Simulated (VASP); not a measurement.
# InSb3 (Pm-3m) in VASP: further runs

Runs on InSb3. Level: PBEsol. Tasks: vibrations by perturbation theory, elastic constants.

Program: VASP 6.6.1. These are calculated values, not measurements. Logs are shortened: lines on timing, memory, paths and dates and some standing lists are left out, and cuts for length are marked.

## 1. The cell of the first run

It takes space group Pm-3m (No. 221, cubic). The conventional cell has a = 4.806 Å, b = 4.806 Å, c = 4.806 Å, α = 90.00°, β = 90.00°, γ = 90.00°. Within 4.5 Å of Sb (site symmetry 4/mmm) lie 8 Sb at 3.40 Å and 4 In at 3.40 Å. Within 4.5 Å of In (site symmetry m-3m) lie 12 Sb at 3.40 Å.

## 2. Vibrations by perturbation theory, PBEsol

The input, INCAR:

```
  PREC = Accurate
  ENCUT = 520
  EDIFF = 1E-8
  ISMEAR = -1
  SIGMA = 0.05
  LREAL = False
  LASPH = True
  NELM = 80
  ALGO = Normal
  ISIF = 2
  LWAVE = False
  LCHARG = False
  GGA = PS
  NBANDS = 22
  IBRION = 8
  NSW = 1
```

The input, KPOINTS:

```
Automatic mesh
0
Gamma
  6 6 6
```

The input, POSCAR:

```
InSb3
1.0
    4.8063670000      0.0000000000      0.0000000000
    0.0000000000      4.8063670000      0.0000000000
    0.0000000000      0.0000000000      4.8063670000
Sb In
3 1
Direct
    0.5000000000      0.5000000000      0.0000000000
    0.0000000000      0.5000000000      0.5000000000
    0.5000000000      0.0000000000      0.5000000000
    0.0000000000      0.0000000000      0.0000000000
```

Potentials or basis: VASP PAW PBE potentials, release 64 (Sb, In_d).

On the command line:

```
$ cat potpaw_PBE.64/Sb/POTCAR potpaw_PBE.64/In_d/POTCAR > POTCAR
$ mpirun -np 1 vasp_std > vasp.out
```

OUTCAR:

```text
PREC = Accurate
   ENCUT = 520
   EDIFF = 1E-8
   ISMEAR = -1
   LREAL = False
   LASPH = True
   NELM = 80
   ISIF = 2
   GGA = PS
   IBRION = 8
   NSW = 1

 ion  position               nearest neighbor table
   1  0.500  0.500  0.000-   2 3.40   3 3.40   4 3.40   2 3.40   3 3.40   3 3.40   4 3.40   3 3.40
                             2 3.40   4 3.40   2 3.40   4 3.40
   2  0.000  0.500  0.500-   1 3.40   3 3.40   4 3.40   1 3.40   4 3.40   3 3.40   4 3.40   4 3.40
                             1 3.40   3 3.40   1 3.40   3 3.40
   3  0.500  0.000  0.500-   1 3.40   2 3.40   4 3.40   1 3.40   4 3.40   1 3.40   2 3.40   1 3.40
                             2 3.40   4 3.40   4 3.40   2 3.40
   4  0.000  0.000  0.000-   1 3.40   2 3.40   3 3.40   2 3.40   3 3.40   1 3.40   2 3.40   2 3.40
                             1 3.40   3 3.40   3 3.40   1 3.40

  LATTYP: Found a simple cubic cell.
 ALAT       =     4.8063670000

  Lattice vectors:

 A1 = (   4.8063670000,   0.0000000000,   0.0000000000)
 A2 = (   0.0000000000,   4.8063670000,   0.0000000000)
 A3 = (   0.0000000000,   0.0000000000,   4.8063670000)

Analysis of symmetry for initial positions (statically):
=====================================================================
 Subroutine PRICEL returns:
 Original cell was already a primitive cell.

 Routine SETGRP: Setting up the symmetry group for a
 simple cubic supercell.

 Subroutine GETGRP returns: Found 48 space group operations
 (whereof 48 operations were pure point group operations)
 out of a pool of 48 trial point group operations.

The static configuration has the point symmetry O_h .

Analysis of symmetry for dynamics (positions and initial velocities):
=====================================================================
 Subroutine PRICEL returns:
 Original cell was already a primitive cell.
[... 690 lines left out ...]
    total drift:                                0.000000     -0.000000     -0.000000

  FREE ENERGIE OF THE ION-ELECTRON SYSTEM (eV)
  ---------------------------------------------------
  free  energy   TOTEN  =       -16.0192092060 eV

  energy  without entropy=      -15.9977633136  energy(sigma->0) =      -16.00848626

[... ionic steps 2 to 12 ...]

--------------------------------------- Ionic step       13  -------------------------------------------

 Free energy of the ion-electron system (eV)
  ---------------------------------------------------
  ---------------------------------------------------
  free energy    TOTEN  =        -0.23937156 eV

  energy without entropy =       -0.23937156

------------------------ aborting loop because EDIFF is reached ----------------------------------------

 INTERNAL STRAIN TENSOR  FOR ION    4  DIRECTION 1   (eV/Angst):
 -----------------------------------------------------------------------------
     0.01635  0.00000 -0.00000
     0.00000 -0.00353  0.00000
     0.00000  0.00000 -0.00353

 INTERNAL STRAIN TENSOR FOR ION    4 for displacements in x,y,z  (eV/Angst):
          X           Y           Z          XY          YZ          ZX
  --------------------------------------------------------------------------------
  x     0.00000     0.00000     0.00000     0.00000     0.00000     0.00000
  y     0.00000     0.00000     0.00000     0.00000     0.00000     0.00000
  z     0.00000     0.00000     0.00000     0.00000     0.00000     0.00000

 SECOND DERIVATIVES (NOT SYMMETRIZED)
 ------------------------------------
               1X          1Y          1Z          2X          2Y          2Z          3X          3Y          3Z          4X          4Y          4Z
  1X    -0.269915    0.000000    0.000000    0.162957    0.000000    0.000000   -0.839556    0.000000    0.000000    0.946514    0.000000    0.000000
  1Y     0.000000   -0.269915    0.000000    0.000000   -0.839556    0.000000    0.000000    0.162957    0.000000    0.000000    0.946514    0.000000
  1Z     0.000000    0.000000    0.363787    0.000000    0.000000    0.161424    0.000000    0.000000    0.161424   -0.000000   -0.000000   -0.686635
  2X     0.161424   -0.000000    0.000000    0.363787    0.000000    0.000000    0.161424   -0.000000    0.000000   -0.686635   -0.000000    0.000000
  2Y     0.000000   -0.839556    0.000000    0.000000   -0.269915    0.000000    0.000000    0.162957    0.000000    0.000000    0.946514    0.000000
  2Z     0.000000    0.000000    0.162957    0.000000    0.000000   -0.269915    0.000000    0.000000   -0.839556    0.000000    0.000000    0.946514
  3X    -0.839556    0.000000    0.000000    0.162957    0.000000    0.000000   -0.269915    0.000000    0.000000    0.946514    0.000000    0.000000
  3Y    -0.000000    0.161424    0.000000   -0.000000    0.161424    0.000000    0.000000    0.363787    0.000000   -0.000000   -0.686635    0.000000
  3Z     0.000000    0.000000    0.162957    0.000000    0.000000   -0.839556    0.000000    0.000000   -0.269915    0.000000    0.000000    0.946514
  4X     0.948731   -0.000000    0.000000   -0.689313   -0.000000   -0.000000    0.948731    0.000000   -0.000000   -1.208148   -0.000000   -0.000000
  4Y    -0.000000    0.948731    0.000000    0.000000    0.948731   -0.000000   -0.000000   -0.689313   -0.000000   -0.000000   -1.208148   -0.000000
  4Z     0.000000    0.000000   -0.689313    0.000000    0.000000    0.948731    0.000000   -0.000000    0.948731    0.000000    0.000000   -1.208148

 Eigenvectors and eigenvalues of the dynamical matrix
 ----------------------------------------------------

   1 f  =    2.339395 THz    14.698850 2PiTHz   78.033805 cm-1     9.674954 meV
             X         Y         Z           dx          dy          dz
      2.403183  2.403183  0.000000     0.459198   -0.036695    0.000000
      0.000000  2.403183  2.403183    -0.214466   -0.036695    0.000000
      2.403183  0.000000  2.403183     0.459198    0.017138   -0.000000
      0.000000  0.000000  0.000000    -0.725213    0.057952    0.000000
[... 71 lines left out ...]
  12 f/i=    1.185024 THz     7.445723 2PiTHz   39.528136 cm-1     4.900862 meV
             X         Y         Z           dx          dy          dz
      2.403183  2.403183  0.000000    -0.096758   -0.146024   -0.262705
      0.000000  2.403183  2.403183     0.438913   -0.146024    0.057913
      2.403183  0.000000  2.403183    -0.096758    0.662394    0.057913
      0.000000  0.000000  0.000000    -0.252331   -0.380810    0.151029

--------------------------------------------------------------------------------------------------------

 ELASTIC MODULI CONTR FROM IONIC RELAXATION (kBar)
 Direction    XX          YY          ZZ          XY          YZ          ZX
 --------------------------------------------------------------------------------
 XX           0.0000      0.0000      0.0000      0.0000      0.0000      0.0000
 YY           0.0000      0.0000      0.0000      0.0000      0.0000      0.0000
 ZZ           0.0000      0.0000      0.0000      0.0000      0.0000      0.0000
 XY           0.0000      0.0000      0.0000      0.0000      0.0000      0.0000
 YZ           0.0000      0.0000      0.0000      0.0000      0.0000      0.0000
 ZX           0.0000      0.0000      0.0000      0.0000      0.0000      0.0000
 --------------------------------------------------------------------------------
```

OSZICAR:

```text
N       E                     dE             d eps       ncg     rms          rms(c)
DAV:   1     0.187777439110E+03    0.18778E+03   -0.10871E+04   880   0.117E+03
DAV:   2     0.601605890752E+00   -0.18718E+03   -0.18043E+03   976   0.295E+02
DAV:   3    -0.154983268342E+02   -0.16100E+02   -0.15617E+02  1118   0.869E+01
DAV:   4    -0.160447058533E+02   -0.54638E+00   -0.54417E+00  1040   0.163E+01
[... 61 lines left out ...]
RMM:  12    -0.239371516241E+00   -0.56427E-07    0.76209E-08  3259   0.672E-05    0.634E-06
RMM:  13    -0.239371564666E+00   -0.48425E-07    0.43222E-08  3318   0.371E-05    0.325E-06
RMM:  14    -0.239371551952E+00    0.12714E-07    0.24650E-08  2943   0.227E-05    0.183E-06
RMM:  15    -0.239371556168E+00   -0.42163E-08    0.14593E-08  2549   0.145E-05    0.992E-07
 Linear response finished
```

It took 13 min on 1 thread of Intel Xeon 8259CL, shared host; peak memory 0.48 GiB.

Results:

```yaml
Highest_phonon_frequency_at_Γ_LO-TO_splitting_left_out: 78 cm⁻¹
Most_unstable_mode: 40i cm⁻¹
```

Phonon frequencies in cm⁻¹ (negative: imaginary):
```csv
q point,frequencies
"(0.000, 0.000, 0.000)",-40 -40 -40 -36 -36 -36 0 0 0 78 78 78
```

Caveat: the cell stands under pressure or tension, which shifts response properties; some modes are imaginary; the PAW data sets were made with another functional, which shifts forces and pressure a little; spin-orbit coupling is left out, which moves the levels of the heavy elements.

## 3. Elastic constants, PBEsol

The input, INCAR:

```
  ALGO = Normal
  EDIFF = 1E-8
  ENCUT = 600
  GGA = PS
  IBRION = 6
  ISIF = 3
  ISMEAR = -1
  LASPH = True
  LCHARG = False
  LREAL = False
  LWAVE = False
  NELM = 60
  NFREE = 2
  NSW = 1
  POTIM = 0.015
  PREC = Accurate
  SIGMA = 0.05
```

The input, KPOINTS:

```
k-points
0
Gamma
  6 6 6
```

POSCAR is that of step 2.

Potentials or basis: VASP PAW PBE potentials, release 64 (Sb, In_d).

On the command line:

```
$ cat potpaw_PBE.64/Sb/POTCAR potpaw_PBE.64/In_d/POTCAR > POTCAR
$ mpirun -np 1 vasp_std > vasp.out
```

OUTCAR:

```text
EDIFF = 1E-8
   ENCUT = 600
   GGA = PS
   IBRION = 6
   ISIF = 3
   ISMEAR = -1
   LASPH = True
   LREAL = False
   NELM = 60
   NFREE = 2
   NSW = 1
   POTIM = 0.015
   PREC = Accurate

 ion  position               nearest neighbor table
   1  0.500  0.500  0.000-   2 3.40   3 3.40   4 3.40   2 3.40   3 3.40   3 3.40   4 3.40   3 3.40
                             2 3.40   4 3.40   2 3.40   4 3.40
   2  0.000  0.500  0.500-   1 3.40   3 3.40   4 3.40   1 3.40   4 3.40   3 3.40   4 3.40   4 3.40
                             1 3.40   3 3.40   1 3.40   3 3.40
   3  0.500  0.000  0.500-   1 3.40   2 3.40   4 3.40   1 3.40   4 3.40   1 3.40   2 3.40   1 3.40
                             2 3.40   4 3.40   4 3.40   2 3.40
   4  0.000  0.000  0.000-   1 3.40   2 3.40   3 3.40   2 3.40   3 3.40   1 3.40   2 3.40   2 3.40
                             1 3.40   3 3.40   3 3.40   1 3.40

[... 953 lines left out ...]
          X           Y           Z          XY          YZ          ZX
  --------------------------------------------------------------------------------
  x     0.00000     0.00000     0.00000     0.00000     0.00000     0.00000
  y     0.00000     0.00000     0.00000     0.00000     0.00000     0.00000
  z     0.00000     0.00000     0.00000     0.00000     0.00000     0.00000

 Eigenvectors and eigenvalues of the dynamical matrix
 ----------------------------------------------------

   1 f  =    2.336928 THz    14.683351 2PiTHz   77.951526 cm-1     9.664753 meV
             X         Y         Z           dx          dy          dz
      2.403183  2.403183  0.000000     0.000000    0.000000    0.212737
      0.000000  2.403183  2.403183    -0.000000    0.000000   -0.459979
      2.403183  0.000000  2.403183     0.000000   -0.000000   -0.459979
      0.000000  0.000000  0.000000    -0.000000   -0.000000    0.729097
[... 71 lines left out ...]
  12 f/i=    1.207722 THz     7.588339 2PiTHz   40.285257 cm-1     4.994733 meV
             X         Y         Z           dx          dy          dz
      2.403183  2.403183  0.000000     0.046137   -0.175233   -0.186783
      0.000000  2.403183  2.403183    -0.207886   -0.175233    0.041454
      2.403183  0.000000  2.403183     0.046137    0.789564    0.041454
      0.000000  0.000000  0.000000     0.118872   -0.451485    0.106806

--------------------------------------------------------------------------------------------------------

 ELASTIC MODULI CONTR FROM IONIC RELAXATION (kBar)
 Direction    XX          YY          ZZ          XY          YZ          ZX
 --------------------------------------------------------------------------------
 XX           0.0000      0.0000      0.0000      0.0000      0.0000      0.0000
 YY           0.0000      0.0000      0.0000      0.0000      0.0000      0.0000
 ZZ           0.0000      0.0000      0.0000      0.0000      0.0000      0.0000
 XY           0.0000      0.0000      0.0000      0.0000      0.0000      0.0000
 YZ           0.0000      0.0000      0.0000      0.0000      0.0000      0.0000
 ZX           0.0000      0.0000      0.0000      0.0000      0.0000      0.0000
 --------------------------------------------------------------------------------

 TOTAL ELASTIC MODULI (kBar)
 Direction    XX          YY          ZZ          XY          YZ          ZX
 --------------------------------------------------------------------------------
 XX         515.3142    480.1246    480.1246      0.0000      0.0000     -0.0000
 YY         480.1246    515.3142    480.1246     -0.0000      0.0000     -0.0000
 ZZ         480.1246    480.1246    515.3142      0.0000      0.0000     -0.0000
 XY           0.0000     -0.0000      0.0000     66.5761      0.0000      0.0000
 YZ           0.0000      0.0000      0.0000      0.0000     66.5761      0.0000
 ZX          -0.0000     -0.0000     -0.0000      0.0000      0.0000     66.5761
 --------------------------------------------------------------------------------
```

OSZICAR:

```text
N       E                     dE             d eps       ncg     rms          rms(c)
DAV:   1     0.204088562700E+03    0.20409E+03   -0.12358E+04   720   0.163E+03
DAV:   2    -0.703758735426E-02   -0.20410E+03   -0.20046E+03   828   0.349E+02
DAV:   3    -0.153974243903E+02   -0.15390E+02   -0.14904E+02   918   0.983E+01
[... 238 lines left out ...]
DAV:   6    -0.160193820846E+02   -0.15850E-06   -0.44621E-06  1774   0.300E-02    0.384E-03
DAV:   7    -0.160193821173E+02   -0.32621E-07   -0.15973E-07  1548   0.271E-03    0.182E-03
DAV:   8    -0.160193820906E+02    0.26669E-07   -0.24285E-08  1192   0.235E-03    0.585E-04
DAV:   9    -0.160193820779E+02    0.12687E-07   -0.11983E-08   794   0.139E-03    0.138E-04
DAV:  10    -0.160193820806E+02   -0.27389E-08   -0.17015E-09   780   0.570E-04
  19 F= -.16019382E+02 E0= -.16008662E+02  d E =-.214400E-01
```

It took 12 min on 1 thread of Intel Xeon 6975P-C (Granite Rapids), shared host; peak memory 0.53 GiB.

What came out:

| Item | Value |
| --- | --- |
| Elastic constants C11, C12, C44 | 49, 45, 7 GPa |
| Voigt bulk modulus | 46 GPa |
| Highest phonon frequency at Γ, LO-TO splitting left out | 78 cm⁻¹ |
| Most unstable mode | 40i cm⁻¹ |

Phonon frequencies in cm⁻¹ (negative: imaginary):
```tsv
q point	frequencies
(0.000, 0.000, 0.000)	-40 -40 -40 -37 -37 -37 0 0 0 78 78 78
```

Elastic tensor in Voigt notation (GPa, in the Cartesian axes of the cell as first typed):
```
49 45 45  0  0  0
45 49 45  0  0  0
45 45 49  0  0  0
 0  0  0  7  0  0
 0  0  0  0  7  0
 0  0  0  0  0  7
```

Clamped-ion elastic tensor (GPa):
```
49 45 45  0  0  0
45 49 45  0  0  0
45 45 49  0  0  0
 0  0  0  7  0  0
 0  0  0  0  7  0
 0  0  0  0  0  7
```

On the elastic constants: the cell is under a tension of 2.7 GPa (a pressure of −2.7 GPa), the mean of the first three numbers on the first "in kB" line of OUTCAR. VASP's IBRION = 6 tables leave the pressure out of the nine constants of the upper-left block (C11, C12, …, C33). This is a convention, and it matters only for a stressed cell: the moduli and the test of stability need the slopes of stress against strain, which include it. So 2.7 GPa was taken from those nine, and the others, such as C44, are unchanged. That makes C11 49 GPa in place of 52, and the Voigt bulk modulus 46 GPa in place of 49. The table in the OUTCAR excerpt is as VASP printed it.

Caveat: the cell is under stress, which shifts elastic constants; some modes are imaginary; the PAW data sets were made with another functional, which shifts forces and pressure a little; spin-orbit coupling is left out, which moves the levels of the heavy elements.
